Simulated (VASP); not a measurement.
CdInAsS (an interface model), 16 atoms in the cell. The cell holds layers of an interface, 16 atoms: a = 4.122 Å, b = 6.717 Å, c = 14.762 Å, α = 90.00°, β = 90.00°, γ = 90.00°. 

| Quantity | Value |
| --- | --- |
| Program | VASP 6.6.1 |
| Task | single point |
| Functional | PBEsol |
| Potentials or basis | VASP PAW PBE potentials, release 64 (Cd, S, In_d, As) |
| Cutoff | 400 eV |
| k mesh | 6 × 4 × 2 |
| Occupations | gaussian, width 0.03 eV |
| Spin | no spin polarisation |
| Dipole correction | no |
| Further INCAR settings | ALGO = Normal; EDIFF = 1e-06; NBANDS = 86 |

Potentials or basis: VASP PAW PBE potentials, release 64 (Cd, S, In_d, As).

Command:

```sh
$ cat potpaw_PBE.64/Cd/POTCAR potpaw_PBE.64/S/POTCAR potpaw_PBE.64/In_d/POTCAR potpaw_PBE.64/As/POTCAR > POTCAR
$ mpirun -np 1 vasp_std > vasp.out
```

Hardware: 1 thread of Intel Xeon 8259CL, on a shared host.

**Question.** Estimate the wall time of this run.

**Answer.** Run time: 24 min on 1 thread of Intel Xeon 8259CL, on a shared host, peak memory 0.66 GiB. Counts: scf iterations 16, k points 24.
